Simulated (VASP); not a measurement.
# GaSb3 (I4/mmm) in VASP: further runs

The runs below take GaSb3 through single point, with PBEsol.

Program: VASP 6.6.1. These are calculated values, not measurements. Logs are shortened: lines on timing, memory, paths and dates and some standing lists are left out, and cuts for length are marked.

## (1) The cell of the first run

It takes space group I4/mmm (No. 139, tetragonal). The conventional cell has a = 5.385 Å, b = 5.385 Å, c = 7.163 Å, α = 90.00°, β = 90.00°, γ = 90.00°. Sb (site symmetry 4/mmm) has 8 Sb at 3.23 Å and 6 Ga at 3.58 to 3.81 Å within 4.3 Å. Within 4.3 Å of Sb (site symmetry -4m2) lie 10 Sb at 3.23 to 3.81 Å and 4 Ga at 3.23 Å. Ga (site symmetry 4/mmm) has 14 Sb at 3.23 to 3.81 Å within 4.3 Å.

## (2) Single point, PBEsol

INCAR

```
SYSTEM = GaSb3
PREC = Accurate
ENCUT = 500
EDIFF = 1E-6
ISMEAR = -1
SIGMA = 0.05
LREAL = .False.
LASPH = .True.
NELM = 120
ALGO = Normal
ISIF = 2
LWAVE = .False.
LCHARG = .False.
GGA = PS
NBANDS = 22
GGA_COMPAT = .False.
```

KPOINTS

```
Automatic mesh
0
Gamma
  6 6 6
  0 0 0
```

POSCAR

```
GaSb3
1.0
    0.0000000000      3.8075225779      3.5813712000
    3.8075225779      0.0000000000      3.5813712000
    3.8075225779      3.8075225779      0.0000000000
Sb Ga
3 1
Direct
    0.5000000000      0.5000000000      0.5000000000
    0.7500000000      0.7500000000      0.7500000000
    0.2500000000      0.2500000000      0.2500000000
    0.0000000000      0.0000000000      0.0000000000
```

Potentials or basis: VASP PAW PBE potentials, release 64 (Sb, Ga_d).

Launch:

```
> cat potpaw_PBE.64/Sb/POTCAR potpaw_PBE.64/Ga_d/POTCAR > POTCAR
> mpirun -np 1 vasp_std > vasp.out
```

OUTCAR:

```text
SYSTEM = GaSb3
   PREC = Accurate
   ENCUT = 500
   EDIFF = 1E-6
   ISMEAR = -1
   LREAL = .False.
   LASPH = .True.
   NELM = 120
   ISIF = 2
   GGA = PS

 ion  position               nearest neighbor table
   1  0.500  0.500  0.500-   3 3.23   3 3.23   3 3.23   2 3.23   3 3.23   2 3.23   2 3.23   2 3.23

   2  0.750  0.750  0.750-   1 3.23   1 3.23   1 3.23   1 3.23   4 3.23   4 3.23   4 3.23   4 3.23
                             3 3.58   3 3.58
   3  0.250  0.250  0.250-   4 3.23   4 3.23   4 3.23   1 3.23   4 3.23   1 3.23   1 3.23   1 3.23
                             2 3.58   2 3.58
   4  0.000  0.000  0.000-   2 3.23   2 3.23   2 3.23   2 3.23   3 3.23   3 3.23   3 3.23   3 3.23

  LATTYP: Found a body centered tetragonal cell.
 ALAT       =     5.3846500687
 C/A-ratio  =     1.3302150202

  Lattice vectors:

 A1 = (   0.0000000000,  -3.8075225779,  -3.5813712000)
 A2 = (   0.0000000000,   3.8075225779,  -3.5813712000)
 A3 = (   3.8075225779,   0.0000000000,   3.5813712000)

Analysis of symmetry for initial positions (statically):
=====================================================================
 Subroutine PRICEL returns:
 Original cell was already a primitive cell.

 Routine SETGRP: Setting up the symmetry group for a
 body centered tetragonal supercell.

 Subroutine GETGRP returns: Found 16 space group operations
 (whereof 16 operations were pure point group operations)
 out of a pool of 16 trial point group operations.

The static configuration has the point symmetry D_4h.

Analysis of symmetry for dynamics (positions and initial velocities):
=====================================================================
 Subroutine PRICEL returns:
 Original cell was already a primitive cell.

 Routine SETGRP: Setting up the symmetry group for a
 body centered tetragonal supercell.

 Subroutine GETGRP returns: Found 16 space group operations
 (whereof 16 operations were pure point group operations)
 out of a pool of 16 trial point group operations.

The dynamic configuration has the point symmetry D_4h.

 Subroutine INISYM returns: Found 16 space group operations
 (whereof 16 operations are pure point group operations),
 and found     1 'primitive' translations

----------------------------------------------------------------------------------------

                                     Primitive cell

  volume of cell :     103.8399

  direct lattice vectors                    reciprocal lattice vectors
     0.000000000  3.807522578  3.581371200    -0.131318985  0.131318985  0.139611331
     3.807522578  0.000000000  3.581371200     0.131318985 -0.131318985  0.139611331
     3.807522578  3.807522578  0.000000000     0.131318985  0.131318985 -0.139611331

  length of vectors
     5.227183549  5.227183549  5.384650069     0.232337417  0.232337417  0.232337417

  position of ions in fractional coordinates (direct lattice)
     0.500000000  0.500000000  0.500000000
     0.750000000  0.750000000  0.750000000
     0.250000000  0.250000000  0.250000000
     0.000000000  0.000000000  0.000000000

  ion indices of the primitive-cell ions
   primitive index   ion index
                 1           1
                 2           2
                 3           3
                 4           4

----------------------------------------------------------------------------------------

 KPOINTS: Automatic mesh

Automatic generation of k-mesh.
 Grid dimensions read from file:
 generate k-points for:    6    6    6

 Generating k-lattice:

  Cartesian coordinates                     Fractional coordinates (reciprocal lattice)
    -0.021886497  0.021886497  0.023268555     0.166666667  0.000000000  0.000000000
     0.021886497 -0.021886497  0.023268555     0.000000000  0.166666667  0.000000000
     0.021886497  0.021886497 -0.023268555    -0.000000000 -0.000000000  0.166666667

  Length of vectors
     0.038722903  0.038722903  0.038722903

  Shift w.r.t. Gamma in fractional coordinates (k-lattice)
     0.000000000  0.000000000  0.000000000

 Subroutine IBZKPT returns following result:
 ===========================================

 Found     30 irreducible k-points:

 Following reciprocal coordinates:
            Coordinates               Weight
  0.000000  0.000000  0.000000      1.000000
  0.166667  0.000000  0.000000      8.000000
  0.333333  0.000000  0.000000      8.000000
  0.500000 -0.000000  0.000000      4.000000
  0.166667  0.166667  0.000000      2.000000
  0.333333  0.166667  0.000000      8.000000
[... 16 lines left out ...]
  0.333333  0.000000  0.333333      4.000000
  0.500000 -0.000000  0.333333     16.000000
 [... further k-points ...]
   k-points           NKPTS =     30   k-points in BZ     NKDIM =     30   number of bands    NBANDS=     22
   number of dos      NEDOS =    301   number of ions     NIONS =      4
   total plane-waves  NPLWV =  64000
   dimension x,y,z NGX =    40 NGY =   40 NGZ =   40
   dimension x,y,z NGXF=    80 NGYF=   80 NGZF=   80
   ions per type =               3   1
   NGX,Y,Z   is equivalent  to a cutoff of  12.72, 12.72, 12.35 a.u.
   NGXF,Y,Z  is equivalent  to a cutoff of  25.44, 25.44, 24.70 a.u.
 SYSTEM =  GaSb3
   PREC   = accura    normal or accurate (medium, high low for compatibility)
   ISTART =      0    job   : 0-new  1-cont  2-samecut
   ICHARG =      2    charge: 1-file 2-atom 10-const
   ISPIN  =      1    spin polarized calculation?
   LNONCOLLINEAR =      F non collinear calculations
   LSORBIT =      F    spin-orbit coupling
   LASPH  =      T    aspherical Exc in radial PAW
   ENCUT  =  500.0 eV  36.75 Ry    6.06 a.u.   9.53  9.53  9.82*2*pi/ulx,y,z
   NELM   =    120;   NELMIN=  2; NELMDL= -5     # of ELM steps
   EDIFF  = 0.1E-05   stopping-criterion for ELM
   LREAL  =      F    real-space projection
   EDIFFG = 0.1E-04   stopping-criterion for IOM
   NSW    =      0    number of steps for IOM
   IBRION =     -1    ionic relax: 0-MD 1-quasi-New 2-CG
   NFREE  =      0    steps in history (QN), initial steepest desc. (CG)
   ISIF   =      2    stress and relaxation
   ISYM   =      2    0-nonsym 1-usesym 2-fastsym
   POTIM  = 0.5000    time-step for ionic-motion
   TEBEG  =    0.0;   TEEND  =   0.0 temperature during run
   PSTRESS=    0.0 pullay stress
   NELECT =      28.0000    total number of electrons
   NUPDOWN=      -1.0000    fix difference up-down
   EMIN   =  10.00;   EMAX   =-10.00  energy-range for DOS
   EFERMI =   0.00;   METHOD = LEGACY
   ISMEAR =    -1;   SIGMA  =   0.05  broadening in eV -4-tet -1-fermi 0-gaus
   EFERMI_NEDOS =   21; number of points for ismear=-14 and -15
   IALGO  =     38    algorithm
   IMIX   =      4    mixing-type and parameters
     AMIX     =   0.40;   BMIX     =  1.00
     AMIX_MAG =   1.60;   BMIX_MAG =  1.00
  volume/ion in A,a.u.               =      25.96       175.19
  Fermi-wavevector in a.u.,A,eV,Ry     =   1.057644  1.998657 15.219617  1.118610
  Thomas-Fermi vector in A             =   2.192924
   LORBIT       =      0    0 simple, 1 ext, 2 COOP (PROOUT), +10 PAW based schemes
   GGA     = PS    functional components
   LHFCALC =     F    Hartree Fock is set to
   AEXX    =    0.0000 exact exchange contribution
   IVDW    =     0    specifies the selected vdW correction
   LEPSILON=     F    determine dielectric tensor
   LRPA    =     F    only Hartree local field effects (RPA)
 non-spin polarized calculation
  energy-cutoff  :      500.00
  volume of cell :      103.84
 maximum number of plane-waves:      2652
 NGX is ok and might be reduce to    40

 number of electron      28.0000009 magnetization

 Free energy of the ion-electron system (eV)
  ---------------------------------------------------
  ext. energy  EPLUGINS =         0.00000000
  ---------------------------------------------------
  free energy    TOTEN  =       -16.22534569 eV

  energy without entropy =      -16.19091520  energy(sigma->0) =      -16.20813044

 E-fermi :   7.4252     XC(G=0): -10.2968

 val. band max:        7.4114768890   @ k =  -0.1667   0.0000   0.1667
 cond. band min:       7.4683593884   @ k =  -0.3333   0.1667   0.0000
 fundamental gap:      0.0568824993
 Fermi energy:         7.4251878766

 k-point     1 :       0.0000    0.0000    0.0000
  band No.  band energies     occupation
      1      -7.4803      2.00000
      2      -7.4803      2.00000
      3      -7.4751      2.00000
      4      -7.4714      2.00000
      5      -7.4616      2.00000
      6      -5.1329      2.00000
[... 14 lines left out ...]
     21      13.8792      0.00000
     22      13.8792      0.00000

 k-point     2 :       0.1667    0.0000    0.0000
  band No.  band energies     occupation
      1      -7.4808      2.00000
      2      -7.4797      2.00000
      3      -7.4752      2.00000
      4      -7.4717      2.00000
      5      -7.4617      2.00000
      6      -4.9197      2.00000
[... 14 lines left out ...]
     21      12.3511      0.00000
     22      13.5319      0.00000

 k-point     3 :       0.3333    0.0000    0.0000
  band No.  band energies     occupation
      1      -7.4829      2.00000
      2      -7.4787      2.00000
      3      -7.4752      2.00000
      4      -7.4717      2.00000
      5      -7.4617      2.00000
      6      -4.2995      2.00000
[... 14 lines left out ...]
     21      12.1383      0.00000
     22      13.2454      0.00000

 k-point     4 :       0.5000   -0.0000    0.0000
  band No.  band energies     occupation
      1      -7.4842      2.00000
      2      -7.4782      2.00000
      3      -7.4752      2.00000
      4      -7.4715      2.00000
      5      -7.4617      2.00000
      6      -3.6022      2.00000
[... 14 lines left out ...]
     21      12.4814      0.00000
     22      15.6685      0.00000

 k-point     5 :       0.1667    0.1667    0.0000
  band No.  band energies     occupation
      1      -7.4792      2.00000
      2      -7.4792      2.00000
      3      -7.4775      2.00000
      4      -7.4723      2.00000
      5      -7.4613      2.00000
      6      -4.8242      2.00000
[... 417 lines left out ...]
 k-point    22 :      -0.3333    0.5000    0.1667
  band No.  band energies     occupation
      1      -7.4817      2.00000
      2      -7.4790      2.00000
      3      -7.4759      2.00000
      4      -7.4756      2.00000
      5      -7.4611      2.00000
      6      -2.4626      2.00000
[... 14 lines left out ...]
     21      12.1776      0.00000
     22      14.2934      0.00000

 k-point    23 :       0.3333    0.0000    0.3333
  band No.  band energies     occupation
      1      -7.4860      2.00000
      2      -7.4766      2.00000
      3      -7.4726      2.00000
      4      -7.4725      2.00000
      5      -7.4629      2.00000
      6      -4.0577      2.00000
[... 14 lines left out ...]
     21      11.6261      0.00000
     22      12.0201      0.00000

 k-point    24 :       0.5000   -0.0000    0.3333
  band No.  band energies     occupation
      1      -7.4861      2.00000
      2      -7.4766      2.00000
      3      -7.4731      2.00000
      4      -7.4723      2.00000
      5      -7.4631      2.00000
      6      -3.3579      2.00000
[... 14 lines left out ...]
     21      11.7286      0.00000
     22      13.4472      0.00000

 [... further k-points ...]
[... 5 lines left out ...]
  --------------------------------------------------------------------------------------
  -------------------------------------------------------------------------------------
  Total       -2.1405821     -2.1405821     -2.1598280      0.0000000     -0.0000000      0.0000000
  in kB      -33.0276876    -33.0276876    -33.3246375      0.0000000     -0.0000000      0.0000000
  external PRESSURE =     -33.1266709 kB  Pullay stress =       0.0000000 kB

 VOLUME and BASIS-vectors are now :
 -----------------------------------------------------------------------------
  energy-cutoff  :      500.00
  volume of cell :      103.84
      direct lattice vectors                 reciprocal lattice vectors
     0.000000000  3.807522578  3.581371200    -0.131318985  0.131318985  0.139611331
     3.807522578  0.000000000  3.581371200     0.131318985 -0.131318985  0.139611331
     3.807522578  3.807522578  0.000000000     0.131318985  0.131318985 -0.139611331

 POSITION                                       TOTAL-FORCE (eV/Angst)
 -----------------------------------------------------------------------------------
      3.80752      3.80752      3.58137         0.000000     -0.000000     -0.000000
      5.71128      5.71128      5.37206        -0.000000     -0.000000     -0.000000
      1.90376      1.90376      1.79069         0.000000      0.000000      0.000000
      0.00000      0.00000      0.00000         0.000000     -0.000000     -0.000000
 -----------------------------------------------------------------------------------
    total drift:                               -0.000000      0.000000      0.000000

  FREE ENERGIE OF THE ION-ELECTRON SYSTEM (eV)
  ---------------------------------------------------
  free  energy   TOTEN  =       -16.2253456910 eV

  energy  without entropy=      -16.1909151981  energy(sigma->0) =      -16.20813044
```

It took 54 s on 1 thread of Intel Xeon 8259CL, shared host; peak memory 0.27 GiB.

What came out:

| Property | Result |
| --- | --- |
| Free energy | -16.2253 eV |
| Pressure | -3.3 GPa |
| Band gap on the k mesh | zero (bands 14 and 15 overlap by 3.93 eV) |

Levels at points of the mesh, in eV from the Fermi level:
| k point | band 11 | band 12 | band 13 | band 14 | band 15 | band 16 | band 17 | band 18 |
| --- | --- | --- | --- | --- | --- | --- | --- | --- |
| (0.00, 0.00, 0.00) | -2.58 | -2.58 | -2.50 | -2.50 | -2.46 | -0.97 | -0.97 | -0.26 |
| (0.50, 0.00, 0.00) | -3.46 | -2.81 | -2.57 | -0.49 | -0.15 | 1.70 | 2.25 | 2.62 |
| (0.50, 0.50, 0.00) | -5.37 | 0.20 | 0.38 | 0.84 | 0.84 | 1.69 | 1.69 | 2.44 |
| (0.50, 0.00, 0.50) | -5.16 | 0.54 | 0.55 | 0.95 | 1.33 | 1.57 | 1.75 | 2.33 |

Caveat: the cell stands under tension; the PAW data sets were made with another functional, which shifts forces and pressure a little; spin-orbit coupling is left out, which moves the levels of the heavy elements.

## (3) Single point, PBEsol

INCAR

```
PREC = Accurate ; ENCUT = 500
EDIFF = 1E-6 ; ISMEAR = -1
SIGMA = 0.05 ; LREAL = F
LASPH = T ; NELM = 120
ALGO = Normal ; ISIF = 2
LWAVE = F ; LCHARG = F
GGA = PS ; NBANDS = 22
GGA_COMPAT = F
```

KPOINTS

```
regular mesh
0
Gamma
  6 6 6
```

POSCAR

```
GaSb3
1.0
    0.0000000000      3.7684700319      3.6559831000
    3.7684700319      0.0000000000      3.6559831000
    3.7684700319      3.7684700319      0.0000000000
Sb Ga
3 1
Direct
    0.5000000000      0.5000000000      0.5000000000
    0.7500000000      0.7500000000      0.7500000000
    0.2500000000      0.2500000000      0.2500000000
    0.0000000000      0.0000000000      0.0000000000
```

Potentials or basis: VASP PAW PBE potentials, release 64 (Sb, Ga_d).

Launch:

```
> cat potpaw_PBE.64/Sb/POTCAR potpaw_PBE.64/Ga_d/POTCAR > POTCAR
> mpirun -np 1 vasp_std > vasp.out
```

Run time: 55 s. Hardware: 1 thread of Intel Xeon 8259CL, shared host; peak memory 0.27 GiB.

The run converged. Its results:

```
Free energy            : -16.2239 eV
Pressure               : -3.4 GPa
Band gap on the k mesh : zero (bands 14 and 15 overlap by 3.89 eV)
```

Stress tensor (GPa, compression positive):
```
-3.36  0.00  0.00
 0.00 -3.36  0.00
 0.00  0.00 -3.50
```

Levels at points of the mesh, in eV from the Fermi level:
| k point | band 10 | band 11 | band 12 | band 13 | band 14 | band 15 | band 16 | band 17 | band 18 | band 19 |
| --- | --- | --- | --- | --- | --- | --- | --- | --- | --- | --- |
| (0.00, 0.00, 0.00) | -2.82 | -2.60 | -2.60 | -2.56 | -2.56 | -2.48 | -0.92 | -0.92 | -0.58 | 3.20 |
| (0.50, 0.00, 0.00) | -3.72 | -3.59 | -2.78 | -2.67 | -0.51 | -0.17 | 1.80 | 2.08 | 2.71 | 2.97 |
| (0.50, 0.50, 0.00) | -5.34 | -5.34 | 0.34 | 0.59 | 0.88 | 0.88 | 1.71 | 1.71 | 2.16 | 3.77 |
| (0.50, 0.00, 0.50) | -5.29 | -5.24 | 0.52 | 0.73 | 0.89 | 1.23 | 1.54 | 1.82 | 2.03 | 3.50 |

Caveat: the cell stands under tension; the PAW data sets were made with another functional, which shifts forces and pressure a little; spin-orbit coupling is left out, which moves the levels of the heavy elements.

## (4) Single point, PBEsol

INCAR

```
PREC = Accurate
ENCUT = 500
EDIFF = 1E-6
ISMEAR = -1
SIGMA = 0.05
LREAL = F
LASPH = T
NELM = 120
ALGO = Normal
ISIF = 2
LWAVE = F
LCHARG = F
GGA = PS
NBANDS = 22
GGA_COMPAT = F
```

KPOINTS

```
Automatic mesh
0
Gamma
  6 6 6
```

POSCAR

```
GaSb3
1.0
    0.0000000000      3.6581493658      3.8798188000
    3.6581493658      0.0000000000      3.8798188000
    3.6581493658      3.6581493658      0.0000000000
Sb Ga
3 1
Direct
    0.5000000000      0.5000000000      0.5000000000
    0.7500000000      0.7500000000      0.7500000000
    0.2500000000      0.2500000000      0.2500000000
    0.0000000000      0.0000000000      0.0000000000
```

Launch:

```
> cat potpaw_PBE.64/Sb/POTCAR potpaw_PBE.64/Ga_d/POTCAR > POTCAR
> mpirun -np 1 vasp_std > vasp.out
```

It took 56 s on 1 thread of Intel Xeon 8259CL, shared host; peak memory 0.27 GiB.

The run converged. Its results:

| Property | Result |
| --- | --- |
| Free energy | -16.2297 eV |
| Pressure | -3.3 GPa |
| Band gap on the k mesh | zero (bands 14 and 15 overlap by 3.94 eV) |

Stress tensor (GPa, compression positive):
```
-3.23  0.00  0.00
 0.00 -3.23  0.00
 0.00  0.00 -3.48
```

Levels at points of the mesh, in eV from the Fermi level:
| k point | band 10 | band 11 | band 12 | band 13 | band 14 | band 15 | band 16 | band 17 | band 18 | band 19 |
| --- | --- | --- | --- | --- | --- | --- | --- | --- | --- | --- |
| (0.00, 0.00, 0.00) | -2.80 | -2.80 | -2.74 | -2.48 | -2.48 | -2.42 | -1.09 | -0.59 | -0.59 | 3.18 |
| (0.50, 0.00, 0.00) | -3.73 | -3.54 | -2.80 | -2.62 | -0.51 | -0.17 | 1.68 | 2.21 | 2.60 | 3.11 |
| (0.50, 0.50, 0.00) | -5.19 | -5.19 | 0.68 | 1.09 | 1.09 | 1.21 | 1.54 | 1.84 | 1.84 | 3.34 |
| (0.50, 0.00, 0.50) | -5.39 | -5.29 | 0.28 | 0.43 | 0.52 | 1.25 | 1.36 | 2.16 | 2.20 | 3.76 |

Caveat: the cell stands under tension; the PAW data sets were made with another functional, which shifts forces and pressure a little; spin-orbit coupling is left out, which moves the levels of the heavy elements.

## (5) Summary

| cell | gap on the mesh (eV) | pressure (GPa) |
| --- | --- | --- |
| a = 5.227, b = 5.227, c = 5.385 Å, angles 59.0, 59.0, 62.0°, 4 atoms | none | -3.3 |
| a = 5.250, b = 5.250, c = 5.329 Å, angles 59.5, 59.5, 61.0°, 4 atoms | none | -3.4 |
| a = 5.332, b = 5.332, c = 5.173 Å, angles 61.0, 61.0, 58.0°, 4 atoms | none | -3.3 |

Alike in all rows: task single point; level PBEsol; potentials or basis VASP PAW PBE potentials, release 64 (Sb, Ga_d); no spin polarisation; k mesh 6 × 6 × 6; cutoff (eV) 500; smearing fermi-dirac 0.05 eV.

Caveats: the cell stands under tension; the PAW data sets were made with another functional, which shifts forces and pressure a little; spin-orbit coupling is left out, which moves the levels of the heavy elements.

Total energies depend on the potentials used, so only differences within one code and one set of settings carry meaning.

The gap in the log of VASP goes by the Fermi energy; the results here count the filled bands.